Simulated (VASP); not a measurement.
# Be3ZnSe (P6/mmm) in VASP: notebook

Runs on Be3ZnSe. Level: PBE. Tasks: relaxation of cell and atoms, single point.

Everything below comes from runs of VASP 6.6.1. Logs are shortened: lines on timing, memory, paths and dates and some standing lists are left out, and cuts for length are marked.

### 1 The cell of the first run

Symmetry: P6/mmm, No. 191, hexagonal system. Conventional cell: a = 3.847 Å, b = 3.847 Å, c = 5.344 Å, α = 90.00°, β = 90.00°, γ = 120.00°. Within 2.6 Å of Be (site symmetry mmm) lie 2 Zn at 1.92 Å and 4 Be at 1.92 Å. Zn (site symmetry 6/mmm) has 6 Be at 1.92 Å and 2 Se at 2.67 Å within 2.7 Å. Within 3.5 Å of Se (site symmetry 6/mmm) lie 2 Zn at 2.67 Å and 12 Be at 3.29 Å.

The cell was generated, and may not be a known phase.

### 2 Relaxation of cell and atoms, PBE

File INCAR:

```
  PREC = Accurate
  ENCUT = 600
  EDIFF = 1E-7
  ISMEAR = 0
  SIGMA = 0.2
  LREAL = F
  LASPH = T
  NELM = 120
  ALGO = Normal
  ISIF = 3
  LWAVE = F
  LCHARG = F
  GGA = PE
  IBRION = 2
  NSW = 36
  EDIFFG = -0.08
  GGA_COMPAT = F
  NELMIN = 4
```

File KPOINTS:

```
Automatic mesh
0
Gamma
  5 5 3
```

File POSCAR:

```
Be3ZnSe
1.0
    3.8468147000      0.0000000000      0.0000000000
   -1.9234073500      3.3314392600      0.0000000000
    0.0000000000      0.0000000000      5.3439060100
Be Zn Se
3 1 1
Direct
    0.5000000000      0.0000000000      0.0000000000
    0.0000000000      0.5000000000      0.0000000000
    0.5000000000      0.5000000000      0.0000000000
    0.0000000000      0.0000000000      0.0000000000
    0.0000000000      0.0000000000      0.5000000000
```

Potentials or basis: VASP PAW PBE potentials, release 64 (Be, Zn, Se).

On the command line:

```
> cat potpaw_PBE.64/Be/POTCAR potpaw_PBE.64/Zn/POTCAR potpaw_PBE.64/Se/POTCAR > POTCAR
> mpirun -np 1 vasp_std > vasp.out
```

OUTCAR:

```text
PREC = Accurate
   ENCUT = 600
   EDIFF = 1E-7
   ISMEAR = 0
   LREAL = F
   LASPH = T
   NELM = 120
   ISIF = 3
   GGA = PE
   IBRION = 2
   NSW = 36
   EDIFFG = -0.08
   NELMIN = 4

 ion  position               nearest neighbor table
   1  0.500  0.000  0.000-   4 1.92   4 1.92   2 1.92   3 1.92   3 1.92   2 1.92
   2  0.000  0.500  0.000-   3 1.92   3 1.92   4 1.92   4 1.92   1 1.92   1 1.92
   3  0.500  0.500  0.000-   2 1.92   2 1.92   4 1.92   1 1.92   1 1.92   4 1.92
   4  0.000  0.000  0.000-   1 1.92   1 1.92   3 1.92   2 1.92   2 1.92   3 1.92   5 2.67   5 2.67

   5  0.000  0.000  0.500-   4 2.67   4 2.67

  LATTYP: Found a hexagonal cell.
 ALAT       =     3.8468147000
 C/A-ratio  =     1.3891768715

  Lattice vectors:

 A1 = (   3.8468147000,   0.0000000000,   0.0000000000)
 A2 = (  -1.9234073500,   3.3314392600,   0.0000000000)
 A3 = (   0.0000000000,   0.0000000000,   5.3439060100)

Analysis of symmetry for initial positions (statically):
=====================================================================
 Subroutine PRICEL returns:
 Original cell was already a primitive cell.

 Routine SETGRP: Setting up the symmetry group for a
 hexagonal supercell.

 Subroutine GETGRP returns: Found 24 space group operations
 (whereof 24 operations were pure point group operations)
 out of a pool of 24 trial point group operations.

The static configuration has the point symmetry D_6h.

Analysis of symmetry for dynamics (positions and initial velocities):
=====================================================================
 Subroutine PRICEL returns:
 Original cell was already a primitive cell.

 Routine SETGRP: Setting up the symmetry group for a
 hexagonal supercell.

 Subroutine GETGRP returns: Found 24 space group operations
 (whereof 24 operations were pure point group operations)
 out of a pool of 24 trial point group operations.

The dynamic configuration has the point symmetry D_6h.

 Subroutine INISYM returns: Found 24 space group operations
 (whereof 24 operations are pure point group operations),
 and found     1 'primitive' translations

----------------------------------------------------------------------------------------

                                     Primitive cell

  volume of cell :      68.4845

  direct lattice vectors                    reciprocal lattice vectors
     3.846814700  0.000000000  0.000000000     0.259955334  0.150085282  0.000000000
    -1.923407350  3.331439260  0.000000000     0.000000000  0.300170564  0.000000000
     0.000000000  0.000000000  5.343906010     0.000000000  0.000000000  0.187129040

  length of vectors
     3.846814700  3.846814705  5.343906010     0.300170564  0.300170564  0.187129040

  position of ions in fractional coordinates (direct lattice)
     0.500000000  0.000000000  0.000000000
     0.000000000  0.500000000  0.000000000
[... 57 lines left out ...]
   NGXF,Y,Z  is equivalent  to a cutoff of  27.66, 27.66, 29.87 a.u.
 SYSTEM =  unknown system
   PREC   = accura    normal or accurate (medium, high low for compatibility)
   ISTART =      0    job   : 0-new  1-cont  2-samecut
   ICHARG =      2    charge: 1-file 2-atom 10-const
   ISPIN  =      1    spin polarized calculation?
   LNONCOLLINEAR =      F non collinear calculations
   LSORBIT =      F    spin-orbit coupling
   LASPH  =      T    aspherical Exc in radial PAW
   ENCUT  =  600.0 eV  44.10 Ry    6.64 a.u.   7.68  7.68 10.67*2*pi/ulx,y,z
   NELM   =    120;   NELMIN=  4; NELMDL= -5     # of ELM steps
   EDIFF  = 0.1E-06   stopping-criterion for ELM
   LREAL  =      F    real-space projection
   EDIFFG = -.8E-01   stopping-criterion for IOM
   NSW    =     36    number of steps for IOM
   IBRION =      2    ionic relax: 0-MD 1-quasi-New 2-CG
   NFREE  =      1    steps in history (QN), initial steepest desc. (CG)
   ISIF   =      3    stress and relaxation
   ISYM   =      2    0-nonsym 1-usesym 2-fastsym
   POTIM  = 0.5000    time-step for ionic-motion
   TEBEG  =    0.0;   TEEND  =   0.0 temperature during run
   PSTRESS=    0.0 pullay stress
   NELECT =      24.0000    total number of electrons
   NUPDOWN=      -1.0000    fix difference up-down
   EMIN   =  10.00;   EMAX   =-10.00  energy-range for DOS
   EFERMI =   0.00;   METHOD = LEGACY
   ISMEAR =     0;   SIGMA  =   0.20  broadening in eV -4-tet -1-fermi 0-gaus
   EFERMI_NEDOS =   21; number of points for ismear=-14 and -15
   IALGO  =     38    algorithm
   IMIX   =      4    mixing-type and parameters
     AMIX     =   0.40;   BMIX     =  1.00
     AMIX_MAG =   1.60;   BMIX_MAG =  1.00
  volume/ion in A,a.u.               =      13.70        92.43
  Fermi-wavevector in a.u.,A,eV,Ry     =   1.154200  2.181123 18.125392  1.332179
  Thomas-Fermi vector in A             =   2.290839
   LORBIT       =      0    0 simple, 1 ext, 2 COOP (PROOUT), +10 PAW based schemes
   GGA     = PE    functional components
   LHFCALC =     F    Hartree Fock is set to
   AEXX    =    0.0000 exact exchange contribution
   IVDW    =     0    specifies the selected vdW correction
   LEPSILON=     F    determine dielectric tensor
   LRPA    =     F    only Hartree local field effects (RPA)
 conjugate gradient relaxation of ions
 non-spin polarized calculation
 Gauss-broadening in eV      SIGMA  =   0.20
  energy-cutoff  :      600.00
  volume of cell :       68.48
 maximum number of plane-waves:      2308
 NGX is ok and might be reduce to    32

--------------------------------------- Ionic step        1  -------------------------------------------

 number of electron      24.0000013 magnetization

 Free energy of the ion-electron system (eV)
  ---------------------------------------------------
  ext. energy  EPLUGINS =         0.00000000
  ---------------------------------------------------
  free energy    TOTEN  =       -10.10118493 eV

  energy without entropy =      -10.07013687  energy(sigma->0) =      -10.08566090

 E-fermi :   2.8794     XC(G=0):  -9.7841

 val. band max:        2.8593293653   @ k =   0.2000   0.0000   0.0000
 cond. band min:       2.8986656448   @ k =   0.4000  -0.0000   0.3333
 fundamental gap:      0.0393362795
 Fermi energy:         2.8794352302

 k-point     1 :       0.0000    0.0000    0.0000
  band No.  band energies     occupation
      1      -9.8008      2.00000
      2      -6.0257      2.00000
      3      -5.5418      2.00000
      4      -5.5418      2.00000
      5      -4.9860      2.00000
      6      -4.9860      2.00000
[... 490 lines left out ...]
--------------------------------------- Ionic step        9  -------------------------------------------

 number of electron      23.9999992 magnetization

 Free energy of the ion-electron system (eV)
  ---------------------------------------------------
  ext. energy  EPLUGINS =         0.00000000
  ---------------------------------------------------
  free energy    TOTEN  =       -13.18351732 eV

  energy without entropy =      -13.12688790  energy(sigma->0) =      -13.15520261

 E-fermi :   1.6318     XC(G=0):  -8.7859

 val. band max:        1.5473882821   @ k =   0.0000   0.0000   0.3333
 cond. band min:       1.6523656216   @ k =   0.4000   0.2000   0.3333
 fundamental gap:      0.1049773395
 Fermi energy:         1.6318417759

 k-point     1 :       0.0000    0.0000    0.0000
  band No.  band energies     occupation
      1     -10.8247      2.00000
      2      -6.2555      2.00000
      3      -5.9344      2.00000
      4      -5.9344      2.00000
      5      -5.6951      2.00000
      6      -5.6951      2.00000
[... 211 lines left out ...]
  FREE ENERGIE OF THE ION-ELECTRON SYSTEM (eV)
  ---------------------------------------------------
  free  energy   TOTEN  =       -13.1835173207 eV

  energy  without entropy=      -13.1268879028  energy(sigma->0) =      -13.15520261

 reached required accuracy - stopping structural energy minimisation
```

OSZICAR:

```text
N       E                     dE             d eps       ncg     rms          rms(c)
DAV:   1     0.127429607527E+03    0.12743E+03   -0.12729E+04   320   0.178E+03
DAV:   2    -0.699096838533E+01   -0.13442E+03   -0.13307E+03   376   0.336E+02
DAV:   3    -0.151621795336E+02   -0.81712E+01   -0.79421E+01   416   0.881E+01
[... 100 lines left out ...]
DAV:   5    -0.131835169266E+02    0.16907E-03   -0.27678E-04   376   0.176E-01    0.204E-02
DAV:   6    -0.131835167633E+02    0.16324E-06   -0.41358E-05   384   0.573E-02    0.927E-03
DAV:   7    -0.131835170123E+02   -0.24896E-06   -0.53437E-06   376   0.176E-02    0.210E-03
DAV:   8    -0.131835172235E+02   -0.21118E-06   -0.68126E-07   368   0.117E-02    0.165E-03
DAV:   9    -0.131835173207E+02   -0.97203E-07   -0.76161E-08   208   0.548E-03
   9 F= -.13183517E+02 E0= -.13155203E+02  d E =-.210270E-02
```

It took 81 s on 1 thread of Intel Xeon 8481C, shared host; peak memory 0.22 GiB.

What came out:

| Property | Result |
| --- | --- |
| Free energy | -13.1835 eV |
| Relaxed volume | 17.89 Å³/atom |
| Relaxed cell | a = 4.521 Å, b = 4.521 Å, c = 5.053 Å, α = 90.00°, β = 90.00°, γ = 120.00° |
| Space group after relaxing (to 0.1 Å) | P6/mmm (No. 191) |
| Energy gained by relaxing | 616.5 meV/atom |
| Ionic steps | 9 |
| Pressure after relaxing | -0.1 GPa |
| Band gap on the k mesh | zero (bands 12 and 13 overlap by 1.05 eV) |

Step by step:
| step | energy change (eV) | largest force (eV/Å) | pressure (GPa) | volume (Å³) |
| --- | --- | --- | --- | --- |
| 1 | 0.0000 | 0.0000 | 34.33 | 68.48 |
| 2 | -2.8941 | 0.0000 | -4.97 | 100.61 |
| 3 | -3.0215 | 0.0000 | -0.45 | 92.11 |
| 4 | -3.0253 | 0.0000 | -1.29 | 93.40 |
| 5 | -3.0249 | 0.0000 | -0.95 | 92.86 |
| 6 | -3.0574 | 0.0000 | -0.45 | 91.25 |
| 7 | -3.0797 | 0.0000 | 0.42 | 88.97 |
| 8 | -3.0802 | 0.0000 | 0.62 | 88.53 |
| 9 | -3.0823 | 0.0000 | -0.08 | 89.44 |

Final structure:
```
CELL_PARAMETERS angstrom
4.52078 0.00000 0.00000
-2.26039 3.91511 0.00000
0.00000 0.00000 5.05346
ATOMIC_POSITIONS crystal
Be 0.50000 0.00000 0.00000
Be 0.00000 0.50000 0.00000
Be 0.50000 0.50000 0.00000
Zn 0.00000 0.00000 0.00000
Se 0.00000 0.00000 0.50000
```

Caveat: the k points lie up to 0.41 Å⁻¹ apart in the final cell, too coarse for converged energies and pressures of a metal; the volume moved by over 15 % at a fixed basis, so the end points are rough.

### 3 Single point, PBE

This run uses another cell than the first one, of 17.73 Å³/atom.

File INCAR:

```
  ALGO = Normal
  EDIFF = 1E-6
  ENCUT = 600
  GGA = PE
  GGA_COMPAT = False
  ISIF = 2
  ISMEAR = 0
  LASPH = True
  LCHARG = False
  LREAL = False
  LWAVE = False
  NBANDS = 20
  NELM = 120
  PREC = Accurate
  SIGMA = 0.2
```

File KPOINTS:

```
k-points
0
Gamma
  5 5 3
```

POSCAR: that of step 2 with these lines changed.

```diff
@@ -2,5 +2,5 @@
 1.0
-    3.8468147000      0.0000000000      0.0000000000
-   -1.9234073500      3.3314392600      0.0000000000
-    0.0000000000      0.0000000000      5.3439060100
+    4.5018385791      0.0000000000      0.0000000000
+   -2.2509192895      3.8987065732      0.0000000000
+    0.0000000000      0.0000000000      5.0505923307
 Be Zn Se
```

Potentials or basis: VASP PAW PBE potentials, release 64 (Be, Zn, Se).

On the command line:

```
> cat potpaw_PBE.64/Be/POTCAR potpaw_PBE.64/Zn/POTCAR potpaw_PBE.64/Se/POTCAR > POTCAR
> mpirun -np 1 vasp_std > vasp.out
```

OUTCAR:

```text
EDIFF = 1E-6
   ENCUT = 600
   GGA = PE
   ISIF = 2
   ISMEAR = 0
   LASPH = True
   LREAL = False
   NELM = 120
   PREC = Accurate

 ion  position               nearest neighbor table
   1  0.500  0.000  0.000-   3 2.25   3 2.25   2 2.25   2 2.25   4 2.25   4 2.25
   2  0.000  0.500  0.000-   4 2.25   4 2.25   1 2.25   1 2.25   3 2.25   3 2.25
   3  0.500  0.500  0.000-   1 2.25   1 2.25   4 2.25   4 2.25   2 2.25   2 2.25
   4  0.000  0.000  0.000-   2 2.25   2 2.25   3 2.25   3 2.25   1 2.25   1 2.25   5 2.53   5 2.53

   5  0.000  0.000  0.500-   4 2.53   4 2.53
[... 419 lines left out ...]
  -------------------------------------------------------------------------------------
  Total        0.3067966      0.3067966      0.1266977      0.0000000      0.0000000     -0.0000000
  in kB        5.5450869      5.5450869      2.2899532      0.0000000      0.0000000     -0.0000000
  external PRESSURE =       4.4600423 kB  Pullay stress =       0.0000000 kB

 VOLUME and BASIS-vectors are now :
 -----------------------------------------------------------------------------
  energy-cutoff  :      600.00
  volume of cell :       88.64
      direct lattice vectors                 reciprocal lattice vectors
     4.501838579  0.000000000  0.000000000     0.222131465  0.128247661  0.000000000
    -2.250919290  3.898706573  0.000000000     0.000000000  0.256495323  0.000000000
     0.000000000  0.000000000  5.050592331     0.000000000  0.000000000  0.197996578

 POSITION                                       TOTAL-FORCE (eV/Angst)
 -----------------------------------------------------------------------------------
      2.25092      0.00000      0.00000         0.000000      0.000000      0.000000
     -1.12546      1.94935      0.00000        -0.000000      0.000000      0.000000
      1.12546      1.94935      0.00000        -0.000000      0.000000      0.000000
      0.00000      0.00000      0.00000        -0.000000      0.000000      0.000000
      0.00000      0.00000      2.52530        -0.000000      0.000000      0.000000
 -----------------------------------------------------------------------------------
    total drift:                                0.000000     -0.000000     -0.000000

  FREE ENERGIE OF THE ION-ELECTRON SYSTEM (eV)
  ---------------------------------------------------
  free  energy   TOTEN  =       -13.1846936511 eV

  energy  without entropy=      -13.1275994446  energy(sigma->0) =      -13.15614655
```

It took 23 s on 1 thread of Intel Xeon 8481C, shared host; peak memory 0.23 GiB.

What came out:

- Free energy: -13.1847 eV
- Pressure: 0.4 GPa
- Band gap on the k mesh: zero (bands 12 and 13 overlap by 1.05 eV)

Levels at points of the mesh, in eV from the Fermi level:
```csv
k point,band 8,band 9,band 10,band 11,band 12,band 13,band 14,band 15,band 16,band 17
"(0.00, 0.00, 0.00)",-4.03,-2.17,-2.17,-1.31,0.87,0.87,2.50,2.56,3.98,3.98
```

Caveat: the k points lie up to 0.41 Å⁻¹ apart, too coarse for converged energies and pressures of a metal.

The gap in the log of VASP goes by the Fermi energy; the results here count the filled bands.